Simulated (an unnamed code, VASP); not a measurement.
**One calculation of Se, two programs**

```
CELL_PARAMETERS angstrom
0.00000 3.12557 3.12557
3.12557 0.00000 3.12557
3.12557 3.12557 0.00000
ATOMIC_POSITIONS crystal
Se 0.48003 0.50227 0.52043
Se 0.75000 0.75000 0.75000
```

Change from the starting cell: one atom moved.

Alike in both runs: task single point; functional PBE; k mesh 10 × 10 × 10; occupations gaussian, width 0.1 eV; no spin polarisation.

```csv
,VASP,unnamed code
version,VASP 6.6.1,unnamed code
potentials or method,"VASP PAW PBE potentials, release 64 (Se)","scalar-relativistic, plane waves, PAW"
plane-wave cutoff (eV),520,420
valence electrons in the cell,12,32
```

|  | VASP | unnamed code | unnamed code less VASP |
| --- | --- | --- | --- |
| gap on the k mesh at the Fermi level (eV) | none | none | - |
| pressure (GPa) | 1.6 | 1.6 | -0.03 |
| traceless stress, the component that is largest in VASP (GPa) | -1.82 | -1.82 | +0.002 |
| rms of the force components (eV/Å) | 0.437 | 0.436 | -0.0012 |

Atom by atom the forces differ by 0.001 eV/Å (rms over components). A gap of «none» marks a metal or a gap that the smearing closes. The functional is the same, so the differences come from potentials, cutoffs and numerics. VASP's potentials hold 12 valence electrons a cell and the unnamed code's 32, so a difference there can come from the potentials and not from the codes.

Cost of the runs:

|  | VASP | unnamed code |
| --- | --- | --- |
| wall time | not given | 24 s |
| run on | 1 core | 1 thread |
| processor | Intel Xeon Platinum 8488C (Sapphire Rapids) | not recorded |
| launch command | `mpirun -np 1 vasp_std > vasp.out` | `dft run input.yaml --threads 1 --pin off --max-ram 1331MiB --backend cpu --events-out ev --progress --plain --runs-dir out` |

Each run was timed once on a shared host, so it is rough. A time includes anything else that the run computed. The unnamed code was a development build. These times show the scale of the cost.
